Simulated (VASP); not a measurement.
# Ca in VASP: notebook, part 2 of 2

VASP 6.6.1.

## 3. Relaxation of cell and atoms, pbe exchange, lda correlation, non-collinear spin, typed start

The input, INCAR:

```
PREC = Accurate
ENCUT = 500
EDIFF = 1E-7
ISMEAR = -1
SIGMA = 0.01
LREAL = False
LASPH = True
NELM = 200
ALGO = Normal
ISIF = 3
LWAVE = False
LCHARG = False
LNONCOLLINEAR = True
MAGMOM = 0.289 0.289 0.289
LORBIT = 11
GGA = LIBXC
LIBXC1 = GGA_X_PBE
LIBXC2 = LDA_C_PW
IBRION = 2
NSW = 80
EDIFFG = -0.02
ISYM = -1
GGA_COMPAT = False
NELMIN = 4
KPAR = 1
```

KPOINTS is that of step 2.

The input, POSCAR:

```
Ca
1.0
    0.0000000000      2.7942000000      2.7942000000
    2.7942000000      0.0000000000      2.7942000000
    2.7942000000      2.7942000000      0.0000000000
Ca
1
Direct
    0.0000000000      0.0000000000      0.0000000000
```

Potentials or basis: VASP PAW PBE potentials, release 64 (Ca_sv).

Run with:

```console
> cat potpaw_PBE.64/Ca_sv/POTCAR > POTCAR
> mpirun -np 4 vasp_ncl > vasp.out
```

OUTCAR:

```text
PREC = Accurate
   ENCUT = 500
   EDIFF = 1E-7
   ISMEAR = -1
   LREAL = False
   LASPH = True
   NELM = 200
   ISIF = 3
   LNONCOLLINEAR = True
   LORBIT = 11
   GGA = LIBXC
   IBRION = 2
   NSW = 80
   EDIFFG = -0.02
   ISYM = -1
   NELMIN = 4

 ion  position               nearest neighbor table
   1  0.000  0.000  0.000-

IMPORTANT INFORMATION: All symmetrisations will be switched off!
NOSYMM: (Re-)initialisation of all symmetry stuff for point group C_1.

----------------------------------------------------------------------------------------

                                     Primitive cell

  volume of cell :      43.6317

  direct lattice vectors                    reciprocal lattice vectors
     0.000000000  2.794200000  2.794200000    -0.178942094  0.178942094  0.178942094
     2.794200000  0.000000000  2.794200000     0.178942094 -0.178942094  0.178942094
     2.794200000  2.794200000  0.000000000     0.178942094  0.178942094 -0.178942094

  length of vectors
     3.951595536  3.951595536  3.951595536     0.309936799  0.309936799  0.309936799

  position of ions in fractional coordinates (direct lattice)
     0.000000000  0.000000000  0.000000000

  ion indices of the primitive-cell ions
   primitive index   ion index
                 1           1

----------------------------------------------------------------------------------------

 KPOINTS: explicit points

Read explicit list of k-points.

 Found    216 k-points:

 Following reciprocal coordinates:
            Coordinates               Weight
  0.083333  0.083333  0.083333      0.004630
  0.083333  0.083333  0.250000      0.004630
  0.083333  0.083333  0.416667      0.004630
  0.083333  0.083333  0.583333      0.004630
  0.083333  0.083333  0.750000      0.004630
  0.083333  0.083333  0.916667      0.004630
[... 16 lines left out ...]
  0.083333  0.583333  0.750000      0.004630
  0.083333  0.583333  0.916667      0.004630
 [... further k-points ...]
   k-points           NKPTS =    216   k-points in BZ     NKDIM =    216   number of bands    NBANDS=     20
   number of dos      NEDOS =    301   number of ions     NIONS =      1
   total plane-waves  NPLWV =  27000
   dimension x,y,z NGX =    30 NGY =   30 NGZ =   30
   dimension x,y,z NGXF=    60 NGYF=   60 NGZF=   60
   ions per type =               1
   NGX,Y,Z   is equivalent  to a cutoff of  12.62, 12.62, 12.62 a.u.
   NGXF,Y,Z  is equivalent  to a cutoff of  25.24, 25.24, 25.24 a.u.
 SYSTEM =  unknown system
   PREC   = accura    normal or accurate (medium, high low for compatibility)
   ISTART =      0    job   : 0-new  1-cont  2-samecut
   ICHARG =      2    charge: 1-file 2-atom 10-const
   ISPIN  =      1    spin polarized calculation?
   LNONCOLLINEAR =      T non collinear calculations
   LSORBIT =      F    spin-orbit coupling
   LASPH  =      T    aspherical Exc in radial PAW
   ENCUT  =  500.0 eV  36.75 Ry    6.06 a.u.   7.20  7.20  7.20*2*pi/ulx,y,z
   NELM   =    200;   NELMIN=  4; NELMDL= -5     # of ELM steps
   EDIFF  = 0.1E-06   stopping-criterion for ELM
   LREAL  =      F    real-space projection
   EDIFFG = -.2E-01   stopping-criterion for IOM
   NSW    =     80    number of steps for IOM
   IBRION =      2    ionic relax: 0-MD 1-quasi-New 2-CG
   NFREE  =      1    steps in history (QN), initial steepest desc. (CG)
   ISIF   =      3    stress and relaxation
   ISYM   =     -1    0-nonsym 1-usesym 2-fastsym
   POTIM  = 0.5000    time-step for ionic-motion
   TEBEG  =    0.0;   TEEND  =   0.0 temperature during run
   PSTRESS=    0.0 pullay stress
   NELECT =      10.0000    total number of electrons
   NUPDOWN=      -1.0000    fix difference up-down
   EMIN   =  10.00;   EMAX   =-10.00  energy-range for DOS
   EFERMI =   0.00;   METHOD = LEGACY
   ISMEAR =    -1;   SIGMA  =   0.01  broadening in eV -4-tet -1-fermi 0-gaus
   EFERMI_NEDOS =   21; number of points for ismear=-14 and -15
   IALGO  =     38    algorithm
   IMIX   =      4    mixing-type and parameters
     AMIX     =   0.40;   BMIX     =  1.00
     AMIX_MAG =   1.60;   BMIX_MAG =  1.00
  volume/ion in A,a.u.               =      43.63       294.44
  Fermi-wavevector in a.u.,A,eV,Ry     =   1.001861  1.893242 13.656506  1.003725
  Thomas-Fermi vector in A             =   2.134310
   LORBIT       =     11    0 simple, 1 ext, 2 COOP (PROOUT), +10 PAW based schemes
   GGA     = LIBXC    functional components
   LHFCALC =     F    Hartree Fock is set to
   AEXX    =    0.0000 exact exchange contribution
   IVDW    =     0    specifies the selected vdW correction
   LEPSILON=     F    determine dielectric tensor
   LRPA    =     F    only Hartree local field effects (RPA)
 conjugate gradient relaxation of ions
  energy-cutoff  :      500.00
  volume of cell :       43.63
 maximum number of plane-waves:      2246
   NGX = 15   NGY = 15   NGZ = 15

 number of electron      10.0000000 magnetization       0.2890000      0.2890000      0.2890000

 number of electron       9.9999997 magnetization       0.0978931      0.0976165      0.0974905

 Free energy of the ion-electron system (eV)
  ---------------------------------------------------
  ext. energy  EPLUGINS =         0.00000000
  ---------------------------------------------------
  free energy    TOTEN  =        -1.24330119 eV

  energy without entropy =       -1.24273607  energy(sigma->0) =       -1.24301863

 E-fermi :   1.8423     XC(G=0):  -7.5895

 val. band max:        1.8406281364   @ k =   0.5833   0.2500   0.0833
 cond. band min:       1.8774214855   @ k =   0.4167   0.7500   0.4167
 fundamental gap:      0.0367933491
 Fermi energy:         1.8422989737

 k-point     1 :       0.0833    0.0833    0.0833
  band No.  band energies     occupation
      1     -40.5081      1.00000
      2     -40.4764      1.00000
      3     -21.4658      1.00000
      4     -21.4580      1.00000
      5     -21.4580      1.00000
      6     -21.4375      1.00000
[... 12 lines left out ...]
     19       4.9039      0.00000
     20       4.9039      0.00000

 k-point     2 :       0.0833    0.0833    0.2500
  band No.  band energies     occupation
      1     -40.5045      1.00000
      2     -40.4728      1.00000
      3     -21.4989      1.00000
      4     -21.4698      1.00000
      5     -21.4693      1.00000
      6     -21.4612      1.00000
[... 12 lines left out ...]
     19       4.9882      0.00000
     20       5.0385      0.00000

 k-point     3 :       0.0833    0.0833    0.4167
  band No.  band energies     occupation
      1     -40.4991      1.00000
      2     -40.4674      1.00000
      3     -21.5532      1.00000
      4     -21.5236      1.00000
      5     -21.4786      1.00000
      6     -21.4699      1.00000
[... 12 lines left out ...]
     19       5.4550      0.00000
     20       5.4892      0.00000

 k-point     4 :       0.0833    0.0833    0.5833
  band No.  band energies     occupation
      1     -40.4972      1.00000
      2     -40.4655      1.00000
      3     -21.5722      1.00000
      4     -21.5424      1.00000
      5     -21.4792      1.00000
      6     -21.4754      1.00000
[... 429 lines left out ...]
 k-point    23 :       0.0833    0.5833    0.7500
  band No.  band energies     occupation
      1     -40.4956      1.00000
      2     -40.4639      1.00000
      3     -21.5516      1.00000
      4     -21.5222      1.00000
      5     -21.5039      1.00000
      6     -21.4917      1.00000
[... 12 lines left out ...]
     19       5.7432      0.00000
     20       5.7743      0.00000

 k-point    24 :       0.0833    0.5833    0.9167
  band No.  band energies     occupation
      1     -40.4972      1.00000
      2     -40.4655      1.00000
      3     -21.5616      1.00000
      4     -21.5319      1.00000
      5     -21.4880      1.00000
      6     -21.4770      1.00000
[... 12 lines left out ...]
     19       5.6705      0.00000
     20       5.7061      0.00000

 [... further k-points ...]

------------------------ aborting loop because EDIFF is reached ----------------------------------------

  FORCE on cell =-STRESS in cart. coord.  units (eV):
  Direction    XX          YY          ZZ          XY          YZ          ZX
  --------------------------------------------------------------------------------------
  -------------------------------------------------------------------------------------
  Total       -0.0057673     -0.0057673     -0.0057670      0.0042749      0.0042748      0.0042748
  in kB       -0.2117793     -0.2117787     -0.2117669      0.1569757      0.1569717      0.1569709
  external PRESSURE =      -0.2117749 kB  Pullay stress =       0.0000000 kB

 VOLUME and BASIS-vectors are now :
 -----------------------------------------------------------------------------
  energy-cutoff  :      500.00
  volume of cell :       43.63
      direct lattice vectors                 reciprocal lattice vectors
     0.000000000  2.794200000  2.794200000    -0.178942094  0.178942094  0.178942094
     2.794200000  0.000000000  2.794200000     0.178942094 -0.178942094  0.178942094
     2.794200000  2.794200000  0.000000000     0.178942094  0.178942094 -0.178942094

 POSITION                                       TOTAL-FORCE (eV/Angst)
 -----------------------------------------------------------------------------------
      0.00000      0.00000      0.00000         0.000000      0.000000     -0.000000
 -----------------------------------------------------------------------------------
    total drift:                                0.000000      0.000000     -0.000000

  FREE ENERGIE OF THE ION-ELECTRON SYSTEM (eV)
  ---------------------------------------------------
  free  energy   TOTEN  =        -1.2433011926 eV

  energy  without entropy=       -1.2427360734  energy(sigma->0) =       -1.24301863

 reached required accuracy - stopping structural energy minimisation

 total charge

# of ion       s       p       d       tot
------------------------------------------
    1        2.087   5.825   0.177   8.090

 magnetization (x)

# of ion       s       p       d       tot
------------------------------------------
    1       -0.000   0.005   0.014   0.019

 magnetization (y)

# of ion       s       p       d       tot
------------------------------------------
    1       -0.000   0.005   0.014   0.018

 magnetization (z)

# of ion       s       p       d       tot
------------------------------------------
    1       -0.000   0.005   0.014   0.018
```

Wall time 88 s (4 MPI ranks of Intel Xeon 6975P-C (Granite Rapids), shared host); peak memory 0.23 GiB.

Results:

* Free energy: -1.2433 eV
* Pressure after relaxing: 0.0 GPa
* Band gap on the k mesh: zero (bands 10 and 11 overlap by 0.25 eV)
* Net moment: 0.17 μB per cell
* Valence electrons inside the program's atomic spheres: Ca 8.09

Final structure:
```xyz
1
Lattice="0.0000 2.7942 2.7942 2.7942 0.0000 2.7942 2.7942 2.7942 0.0000" Properties=species:S:1:pos:R:3 pbc="T T T"
Ca    0.0000    0.0000    0.0000
```

Levels at points of the mesh, in eV from the Fermi level:
```tsv
k point	band 6	band 7	band 8	band 9	band 10	band 11	band 12	band 13	band 14	band 15
(0.08, 0.08, 0.08)	-23.28	-23.27	-23.27	-3.85	-3.69	1.98	2.02	2.14	2.14	2.16
```

Moments on the atoms (μB; x, y, z):
```
Ca  0.02 0.02 0.02
```

Caveat: a moment this small can come from the mesh or the smearing; the PAW data sets were made with another functional, which shifts forces and pressure a little.

## 4. Single point, PBE

This run uses another cell than the first one, of 42.76 Å³/atom.

The input, INCAR:

```
SYSTEM = Ca
  PREC = Accurate
  ENCUT = 520
  EDIFF = 1E-6
  ISMEAR = -1
  SIGMA = 0.05
  LREAL = .FALSE.
  LASPH = .TRUE.
  NELM = 80
  ALGO = Fast
  ISIF = 2
  LWAVE = .FALSE.
  LCHARG = .FALSE.
  GGA = PE
  NBANDS = 11
```

The input, KPOINTS:

```
Automatic mesh
0
G
  8 8 8
  0 0 0
```

The input, POSCAR:

```
Ca
1.0
    0.0000000000      2.7942000000      2.7942000000
    2.7383160000      0.0000000000      2.7942000000
    2.7383160000      2.7942000000      0.0000000000
Ca
1
Direct
    0.0000000000      0.0000000000      0.0000000000
```

Potentials or basis: VASP PAW PBE potentials, release 64 (Ca_sv).

Run with:

```console
> cat potpaw_PBE.64/Ca_sv/POTCAR > POTCAR
> mpirun -np 1 vasp_std > vasp.out
```

OUTCAR:

```text
SYSTEM = Ca
   PREC = Accurate
   ENCUT = 520
   EDIFF = 1E-6
   ISMEAR = -1
   LREAL = .FALSE.
   LASPH = .TRUE.
   NELM = 80
   ISIF = 2
   GGA = PE

 ion  position               nearest neighbor table
   1  0.000  0.000  0.000-

  LATTYP: Found a body centered tetragonal cell.
 ALAT       =     3.9515955360
 C/A-ratio  =     1.3859292911

  Lattice vectors:

 A1 = (  -2.7383160000,   0.0000000000,  -2.7942000000)
 A2 = (  -2.7383160000,   0.0000000000,   2.7942000000)
 A3 = (   2.7383160000,   2.7942000000,   0.0000000000)

Analysis of symmetry for initial positions (statically):
=====================================================================
 Subroutine PRICEL returns:
 Original cell was already a primitive cell.

 Routine SETGRP: Setting up the symmetry group for a
 body centered tetragonal supercell.

 Subroutine GETGRP returns: Found 16 space group operations
 (whereof 16 operations were pure point group operations)
 out of a pool of 16 trial point group operations.

The static configuration has the point symmetry D_4h.

Analysis of symmetry for dynamics (positions and initial velocities):
=====================================================================
 Subroutine PRICEL returns:
 Original cell was already a primitive cell.

 Routine SETGRP: Setting up the symmetry group for a
 body centered tetragonal supercell.

 Subroutine GETGRP returns: Found 16 space group operations
 (whereof 16 operations were pure point group operations)
 out of a pool of 16 trial point group operations.

The dynamic configuration has the point symmetry D_4h.

 Subroutine INISYM returns: Found 16 space group operations
 (whereof 16 operations are pure point group operations),
 and found     1 'primitive' translations

----------------------------------------------------------------------------------------

                                     Primitive cell

  volume of cell :      42.7591

  direct lattice vectors                    reciprocal lattice vectors
     0.000000000  2.794200000  2.794200000    -0.182593974  0.178942094  0.178942094
[... 115 lines left out ...]
 non-spin polarized calculation
 RMM-DIIS sequential band-by-band and
  energy-cutoff  :      520.00
  volume of cell :       42.76
 maximum number of plane-waves:      1178
 NGX is ok and might be reduce to    30

 number of electron      10.0000000 magnetization

 number of electron       9.9999998 magnetization

 Free energy of the ion-electron system (eV)
  ---------------------------------------------------
  ext. energy  EPLUGINS =         0.00000000
  ---------------------------------------------------
  free energy    TOTEN  =        -1.93454124 eV

  energy without entropy =       -1.92275334  energy(sigma->0) =       -1.92864729

 E-fermi :   1.8686     XC(G=0):  -7.6945

 val. band max:        1.8307411823   @ k =  -0.3750   0.2500   0.1250
 cond. band min:       1.9184181523   @ k =  -0.3750   0.1250   0.1250
 fundamental gap:      0.0876769700
 Fermi energy:         1.8686119981

 k-point     1 :       0.0000    0.0000    0.0000
  band No.  band energies     occupation
      1     -40.1342      2.00000
      2     -21.0535      2.00000
      3     -21.0535      2.00000
      4     -21.0521      2.00000
      5      -2.0940      2.00000
      6       4.2023      0.00000
      7       4.2023      0.00000
      8       4.2904      0.00000
      9       5.2262      0.00000
     10       5.3395      0.00000
     11      10.9727      0.00000
[... 309 lines left out ...]
 k-point    24 :       0.3750    0.1250    0.1250
  band No.  band energies     occupation
      1     -40.1251      2.00000
      2     -21.1343      2.00000
      3     -21.0792      2.00000
      4     -21.0655      2.00000
      5      -0.5534      2.00000
      6       3.0873      0.00000
      7       4.0649      0.00000
      8       4.4508      0.00000
      9       5.0706      0.00000
     10       5.7802      0.00000
     11       8.7364      0.00000

 [... further k-points ...]

------------------------ aborting loop because EDIFF is reached ----------------------------------------

  FORCE on cell =-STRESS in cart. coord.  units (eV):
  Direction    XX          YY          ZZ          XY          YZ          ZX
  --------------------------------------------------------------------------------------
  -------------------------------------------------------------------------------------
  Total       -0.0432096     -0.0715580     -0.0715580      0.0000000      0.0000000      0.0000000
  in kB       -1.6190578     -2.6812669     -2.6812669      0.0000000      0.0000000      0.0000000
  external PRESSURE =      -2.3271972 kB  Pullay stress =       0.0000000 kB

 VOLUME and BASIS-vectors are now :
 -----------------------------------------------------------------------------
  energy-cutoff  :      520.00
  volume of cell :       42.76
      direct lattice vectors                 reciprocal lattice vectors
     0.000000000  2.794200000  2.794200000    -0.182593974  0.178942094  0.178942094
     2.738316000  0.000000000  2.794200000     0.182593974 -0.178942094  0.178942094
     2.738316000  2.794200000  0.000000000     0.182593974  0.178942094 -0.178942094

 POSITION                                       TOTAL-FORCE (eV/Angst)
 -----------------------------------------------------------------------------------
      0.00000      0.00000      0.00000         0.000000     -0.000000      0.000000
 -----------------------------------------------------------------------------------
    total drift:                               -0.000000     -0.000000     -0.000000

  FREE ENERGIE OF THE ION-ELECTRON SYSTEM (eV)
  ---------------------------------------------------
  free  energy   TOTEN  =        -1.9345412357 eV

  energy  without entropy=       -1.9227533430  energy(sigma->0) =       -1.92864729
```

OSZICAR:

```text
N       E                     dE             d eps       ncg     rms          rms(c)
DAV:   1     0.688750610574E+02    0.68875E+02   -0.49981E+03  1298   0.822E+02
DAV:   2    -0.526109780080E+00   -0.69401E+02   -0.68830E+02  1424   0.210E+02
DAV:   3    -0.188029972435E+01   -0.13542E+01   -0.13320E+01  1893   0.295E+01
DAV:   4    -0.194285204397E+01   -0.62552E-01   -0.62419E-01  1689   0.510E+00
DAV:   5    -0.194422032487E+01   -0.13683E-02   -0.13680E-02  1819   0.622E-01    0.220E+00
RMM:   6    -0.193672350623E+01    0.74968E-02   -0.90895E-03  1373   0.106E+00    0.137E+00
RMM:   7    -0.193474644717E+01    0.19771E-02   -0.20815E-02  1532   0.181E+00    0.112E-01
RMM:   8    -0.193439834449E+01    0.34810E-03   -0.48872E-03  1526   0.838E-01    0.278E-02
RMM:   9    -0.193450473929E+01   -0.10639E-03   -0.12750E-03  1826   0.399E-01    0.244E-02
RMM:  10    -0.193453391500E+01   -0.29176E-04   -0.23553E-04  1932   0.148E-01    0.741E-03
RMM:  11    -0.193454010312E+01   -0.61881E-05   -0.57717E-05  2005   0.650E-02    0.122E-02
RMM:  12    -0.193454347674E+01   -0.33736E-05   -0.70271E-06  1690   0.255E-02    0.144E-02
RMM:  13    -0.193454085806E+01    0.26187E-05   -0.53169E-06  1452   0.175E-02    0.178E-03
RMM:  14    -0.193454123569E+01   -0.37763E-06   -0.14581E-06  1196   0.822E-03
   1 F= -.19345412E+01 E0= -.19286473E+01  d E =-.117879E-01
```

It took 23 s on 1 thread of AMD EPYC 7R13 (Zen 3), shared host; peak memory 0.14 GiB.

Results:

- Free energy: -1.9345 eV
- Pressure: -0.2 GPa
- Band gap on the k mesh: zero (bands 5 and 6 overlap by 0.39 eV)

## 5. Summary

```csv
task,level,spin,cell,k mesh,cutoff (eV),smearing,gap on the mesh (eV),pressure (GPa),moment (μB)
single point,"pbe exchange, lda correlation","non-collinear, typed start","a = 3.952 Å, angles 60.0°, 1 atom","6 × 6 × 6, shifted",500,fermi-dirac 0.01 eV,none,0.0,0.17
relaxation of cell and atoms,"pbe exchange, lda correlation","non-collinear, typed start","relaxed from a = 3.952 Å, angles 60.0°, 1 atom","6 × 6 × 6, shifted",500,fermi-dirac 0.01 eV,none,0.0,0.17
single point,PBE,off,"a = 3.952, b = 3.912, c = 3.912 Å, angles 60.7, 59.7, 59.7°, 1 atom",8 × 8 × 8,520,fermi-dirac 0.05 eV,none,-0.2,-
```

Alike in all rows: potentials or basis VASP PAW PBE potentials, release 64 (Ca_sv).

Caveats: a moment this small can come from the mesh or the smearing (at least some runs); the PAW data sets were made with another functional, which shifts forces and pressure a little (at least some runs).

Absolute energies hang on the potentials; compare differences alone.

The gap in the log of VASP goes by the Fermi energy; the results here count the filled bands.